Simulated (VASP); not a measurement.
# ScGa3As2 (P-3m1) in VASP: single point with PBE

Aim: the single point of ScGa3As2 with PBE.

Program: VASP 6.6.1. These are calculated values, not measurements. Logs are shortened: lines on timing, memory, paths and dates and some standing lists are left out, and cuts for length are marked.

### Step 1. The cell of the first run

It takes space group P-3m1 (No. 164, trigonal). Conventional cell: a = 3.958 Å, b = 3.958 Å, c = 9.292 Å, α = 90.00°, β = 90.00°, γ = 120.00°. Within 3.8 Å of Sc (site symmetry -3m) lie 6 As at 2.79 Å and 6 Ga at 3.71 Å. Ga (site symmetry 3m) has 3 As at 2.64 Å and 3 Ga at 2.86 Å within 3.5 Å. Ga (site symmetry -3m) has 12 Ga at 2.86 to 3.96 Å and 6 As at 3.80 Å within 4.0 Å. Within 3.5 Å of As (site symmetry 3m) lie 3 Ga at 2.64 Å and 3 Sc at 2.79 Å.

The cell was generated, and may not be a known phase.

### Step 2. Single point, PBE, collinear spin

Input file INCAR:

```
PREC = Accurate ; ENCUT = 500
EDIFF = 1E-6 ; ISMEAR = 0
SIGMA = 0.1 ; LREAL = False
LASPH = True ; NELM = 200
ALGO = Normal ; ISIF = 2
LWAVE = False ; LCHARG = False
ISPIN = 2 ; MAGMOM = 1 0 0 0 0 0
LORBIT = 11 ; LMAXMIX = 4
GGA = PE ; NBANDS = 43
GGA_COMPAT = False
```

Input file KPOINTS:

```
Automatic mesh
0
Gamma
  6 6 2
```

Input file POSCAR:

```
ScGa3As2
1.0
    3.9584166780      0.0000000000      0.0000000000
   -1.9792083390      3.4280894019      0.0000000000
    0.0000000000      0.0000000000      9.2921241066
Sc Ga As
1 3 2
Direct
    0.0000000000      0.0000000000      0.0000000000
    0.3333333333      0.6666666667      0.6856295552
    0.6666666667      0.3333333333      0.3143704448
    0.0000000000      0.0000000000      0.5000000000
    0.3333333333      0.6666666667      0.1726943453
    0.6666666667      0.3333333333      0.8273056547
```

Potentials or basis: VASP PAW PBE potentials, release 64 (Sc_sv, Ga_d, As).

Started as:

```sh
$ cat potpaw_PBE.64/Sc_sv/POTCAR potpaw_PBE.64/Ga_d/POTCAR potpaw_PBE.64/As/POTCAR > POTCAR
$ mpirun -np 1 vasp_std > vasp.out
```

OUTCAR:

```text
PREC = Accurate
   ENCUT = 500
   EDIFF = 1E-6
   ISMEAR = 0
   LREAL = False
   LASPH = True
   NELM = 200
   ISIF = 2
   ISPIN = 2
   LORBIT = 11
   GGA = PE

 ion  position               nearest neighbor table
   1  0.000  0.000  0.000-   5 2.79   6 2.79   5 2.79   6 2.79   6 2.79   5 2.79
   2  0.333  0.667  0.686-   6 2.64   6 2.64   6 2.64   4 2.86   4 2.86   4 2.86
   3  0.667  0.333  0.314-   5 2.64   5 2.64   5 2.64   4 2.86   4 2.86   4 2.86
   4  0.000  0.000  0.500-   2 2.86   3 2.86   2 2.86   3 2.86   3 2.86   2 2.86
   5  0.333  0.667  0.173-   3 2.64   3 2.64   3 2.64   1 2.79   1 2.79   1 2.79
   6  0.667  0.333  0.827-   2 2.64   2 2.64   2 2.64   1 2.79   1 2.79   1 2.79

  LATTYP: Found a hexagonal cell.
 ALAT       =     3.9584166780
 C/A-ratio  =     2.3474345584

  Lattice vectors:

 A1 = (   3.9584166780,   0.0000000000,   0.0000000000)
 A2 = (  -1.9792083390,   3.4280894019,   0.0000000000)
 A3 = (   0.0000000000,   0.0000000000,   9.2921241066)

Analysis of symmetry for initial positions (statically):
=====================================================================
 Subroutine PRICEL returns:
 Original cell was already a primitive cell.

 Routine SETGRP: Setting up the symmetry group for a
 hexagonal supercell.

 Subroutine GETGRP returns: Found 12 space group operations
 (whereof 12 operations were pure point group operations)
 out of a pool of 24 trial point group operations.

The static configuration has the point symmetry D_3d.

Analysis of symmetry for dynamics (positions and initial velocities):
=====================================================================
 Subroutine PRICEL returns:
 Original cell was already a primitive cell.

 Routine SETGRP: Setting up the symmetry group for a
 hexagonal supercell.

 Subroutine GETGRP returns: Found 12 space group operations
 (whereof 12 operations were pure point group operations)
 out of a pool of 24 trial point group operations.

The dynamic configuration has the point symmetry D_3d.

Analysis of structural, dynamic, and magnetic symmetry:
=====================================================================
 Subroutine PRICEL returns:
 Original cell was already a primitive cell.

 Routine SETGRP: Setting up the symmetry group for a
 hexagonal supercell.

 Subroutine GETGRP returns: Found 12 space group operations
 (whereof 12 operations were pure point group operations)
 out of a pool of 24 trial point group operations.

The overall configuration has the point symmetry D_3d.

 Subroutine INISYM returns: Found 12 space group operations
 (whereof 12 operations are pure point group operations),
 and found     1 'primitive' translations

----------------------------------------------------------------------------------------

                                     Primitive cell

  volume of cell :     126.0923

  direct lattice vectors                    reciprocal lattice vectors
     3.958416678  0.000000000  0.000000000     0.252626260  0.145853839  0.000000000
    -1.979208339  3.428089402  0.000000000     0.000000000  0.291707678  0.000000000
     0.000000000  0.000000000  9.292124107     0.000000000  0.000000000  0.107618020

  length of vectors
     3.958416678  3.958416678  9.292124107     0.291707678  0.291707678  0.107618020

  position of ions in fractional coordinates (direct lattice)
     0.000000000  0.000000000  0.000000000
     0.333333333  0.666666667  0.685629555
     0.666666667  0.333333333  0.314370445
     0.000000000  0.000000000  0.500000000
     0.333333333  0.666666667  0.172694345
     0.666666667  0.333333333  0.827305655

  ion indices of the primitive-cell ions
   primitive index   ion index
                 1           1
                 2           2
                 3           3
                 4           4
                 5           5
                 6           6

----------------------------------------------------------------------------------------

 KPOINTS: Automatic mesh

Automatic generation of k-mesh.
 Grid dimensions read from file:
[... 32 lines left out ...]
  0.500000  0.000000  0.500000      3.000000
  0.166667  0.166667  0.500000      6.000000
  0.333333  0.166667  0.500000     12.000000
  0.333333  0.333333  0.500000      2.000000
   k-points           NKPTS =     14   k-points in BZ     NKDIM =     14   number of bands    NBANDS=     43
   number of dos      NEDOS =    301   number of ions     NIONS =      6
   total plane-waves  NPLWV =  63000
   dimension x,y,z NGX =    30 NGY =   30 NGZ =   70
   dimension x,y,z NGXF=    60 NGYF=   60 NGZF=  140
   ions per type =               1   3   2
   NGX,Y,Z   is equivalent  to a cutoff of  12.60, 12.60, 12.52 a.u.
   NGXF,Y,Z  is equivalent  to a cutoff of  25.20, 25.20, 25.05 a.u.
 SYSTEM =  unknown system
   PREC   = accura    normal or accurate (medium, high low for compatibility)
   ISTART =      0    job   : 0-new  1-cont  2-samecut
   ICHARG =      2    charge: 1-file 2-atom 10-const
   ISPIN  =      2    spin polarized calculation?
   LNONCOLLINEAR =      F non collinear calculations
   LSORBIT =      F    spin-orbit coupling
   LASPH  =      T    aspherical Exc in radial PAW
   ENCUT  =  500.0 eV  36.75 Ry    6.06 a.u.   7.22  7.22 16.94*2*pi/ulx,y,z
   NELM   =    200;   NELMIN=  2; NELMDL= -5     # of ELM steps
   EDIFF  = 0.1E-05   stopping-criterion for ELM
   LREAL  =      F    real-space projection
   EDIFFG = 0.1E-04   stopping-criterion for IOM
   NSW    =      0    number of steps for IOM
   IBRION =     -1    ionic relax: 0-MD 1-quasi-New 2-CG
   NFREE  =      0    steps in history (QN), initial steepest desc. (CG)
   ISIF   =      2    stress and relaxation
   ISYM   =      2    0-nonsym 1-usesym 2-fastsym
   POTIM  = 0.5000    time-step for ionic-motion
   TEBEG  =    0.0;   TEEND  =   0.0 temperature during run
   PSTRESS=    0.0 pullay stress
   NELECT =      60.0000    total number of electrons
   NUPDOWN=      -1.0000    fix difference up-down
   EMIN   =  10.00;   EMAX   =-10.00  energy-range for DOS
   EFERMI =   0.00;   METHOD = LEGACY
   ISMEAR =     0;   SIGMA  =   0.10  broadening in eV -4-tet -1-fermi 0-gaus
   EFERMI_NEDOS =   21; number of points for ismear=-14 and -15
   IALGO  =     38    algorithm
   IMIX   =      4    mixing-type and parameters
     AMIX     =   0.40;   BMIX     =  1.00
     AMIX_MAG =   1.60;   BMIX_MAG =  1.00
  volume/ion in A,a.u.               =      21.02       141.82
  Fermi-wavevector in a.u.,A,eV,Ry     =   1.278093  2.415245 22.225403  1.633521
  Thomas-Fermi vector in A             =   2.410655
   LORBIT       =     11    0 simple, 1 ext, 2 COOP (PROOUT), +10 PAW based schemes
   GGA     = PE    functional components
   LHFCALC =     F    Hartree Fock is set to
   AEXX    =    0.0000 exact exchange contribution
   IVDW    =     0    specifies the selected vdW correction
   LEPSILON=     F    determine dielectric tensor
   LRPA    =     F    only Hartree local field effects (RPA)
 spin polarized calculation
 Gauss-broadening in eV      SIGMA  =   0.10
  energy-cutoff  :      500.00
  volume of cell :      126.09
 maximum number of plane-waves:      3222
 NGX is ok and might be reduce to    30

 number of electron      59.9999997 magnetization       0.0007284

 Free energy of the ion-electron system (eV)
  ---------------------------------------------------
  ext. energy  EPLUGINS =         0.00000000
  ---------------------------------------------------
  free energy    TOTEN  =       -26.60478311 eV

  energy without entropy =      -26.59310036  energy(sigma->0) =      -26.59894174

 E-fermi :   5.2052     XC(G=0): -10.2886

 val. band max:        5.1874942195   @ k =   0.1667  -0.0000   0.5000
 cond. band min:       5.2317484277   @ k =   0.5000   0.0000   0.5000
 fundamental gap:      0.0442542083
 Fermi energy:         5.2051680465

 spin component 1

 k-point     1 :       0.0000    0.0000    0.0000
  band No.  band energies     occupation
      1     -45.2309      1.00000
      2     -23.9080      1.00000
      3     -23.8211      1.00000
      4     -23.8211      1.00000
      5     -10.1806      1.00000
      6     -10.1806      1.00000
[... 619 lines left out ...]
     41      10.7224      0.00000
     42      11.0177      0.00000
 Fermi energy:         5.2051680465

 spin component 2

 k-point     1 :       0.0000    0.0000    0.0000
  band No.  band energies     occupation
      1     -45.2304      1.00000
      2     -23.9075      1.00000
      3     -23.8207      1.00000
      4     -23.8207      1.00000
      5     -10.1806      1.00000
      6     -10.1806      1.00000
[... 619 lines left out ...]
     41      10.7225      0.00000
     42      11.0179      0.00000
 [bands above 42 left out]

------------------------ aborting loop because EDIFF is reached ----------------------------------------

  FORCE on cell =-STRESS in cart. coord.  units (eV):
  Direction    XX          YY          ZZ          XY          YZ          ZX
  --------------------------------------------------------------------------------------
  -------------------------------------------------------------------------------------
  Total       -0.0448895     -0.0448895      0.1881665      0.0000000      0.0000000      0.0000000
  in kB       -0.5703833     -0.5703833      2.3909154      0.0000000      0.0000000      0.0000000
  external PRESSURE =       0.4167163 kB  Pullay stress =       0.0000000 kB

 VOLUME and BASIS-vectors are now :
 -----------------------------------------------------------------------------
  energy-cutoff  :      500.00
  volume of cell :      126.09
      direct lattice vectors                 reciprocal lattice vectors
     3.958416678  0.000000000  0.000000000     0.252626260  0.145853839  0.000000000
    -1.979208339  3.428089402  0.000000000     0.000000000  0.291707678  0.000000000
     0.000000000  0.000000000  9.292124107     0.000000000  0.000000000  0.107618020

 POSITION                                       TOTAL-FORCE (eV/Angst)
 -----------------------------------------------------------------------------------
      0.00000      0.00000      0.00000         0.000000      0.000000      0.000000
     -0.00000      2.28539      6.37095         0.000000     -0.000000     -0.036722
      1.97921      1.14270      2.92117        -0.000000      0.000000      0.036722
      0.00000      0.00000      4.64606         0.000000      0.000000      0.000000
     -0.00000      2.28539      1.60470         0.000000      0.000000     -0.051468
      1.97921      1.14270      7.68743        -0.000000      0.000000      0.051468
 -----------------------------------------------------------------------------------
    total drift:                                0.000000     -0.000000      0.000000

  FREE ENERGIE OF THE ION-ELECTRON SYSTEM (eV)
  ---------------------------------------------------
  free  energy   TOTEN  =       -26.6047831132 eV

  energy  without entropy=      -26.5931003610  energy(sigma->0) =      -26.59894174

 total charge

# of ion       s       p       d       tot
------------------------------------------
    1        2.184   6.113   1.041   9.337
    2        0.996   0.581   9.966  11.543
    3        0.996   0.581   9.966  11.543
    4        1.097   0.438   9.943  11.478
    5        1.225   1.567   0.027   2.819
    6        1.225   1.567   0.027   2.819
--------------------------------------------------
tot          7.724  10.847  30.969  49.540

 magnetization (x)

# of ion       s       p       d       tot
------------------------------------------
    1        0.000   0.000   0.000   0.000
    2        0.000  -0.000   0.000  -0.000
    3        0.000  -0.000   0.000  -0.000
    4       -0.000  -0.000  -0.000  -0.000
    5       -0.000  -0.000   0.000  -0.000
    6       -0.000  -0.000   0.000  -0.000
--------------------------------------------------
tot          0.000  -0.000   0.000   0.000
```

Wall time 5.7 min (1 thread of Intel Xeon 8481C, shared host); peak memory 0.35 GiB.

What came out:

- Free energy: -26.6048 eV
- Pressure: 0.0 GPa
- Largest force: 0.051 eV/Å
- Band gap on the k mesh: zero (filled and empty bands overlap)
- Net moment: 0.00 μB per cell
- Valence electrons inside the program's atomic spheres: Sc 9.34; Ga 11.54, 11.48 (each value once); As 2.82

Forces on the atoms (eV/Å):
```
Sc   0.000  0.000  0.000
Ga   0.000  0.000 -0.037
Ga   0.000  0.000  0.037
Ga   0.000  0.000  0.000
As   0.000  0.000 -0.051
As   0.000  0.000  0.051
```

The gap in the log of VASP goes by the Fermi energy; the results here count the filled bands.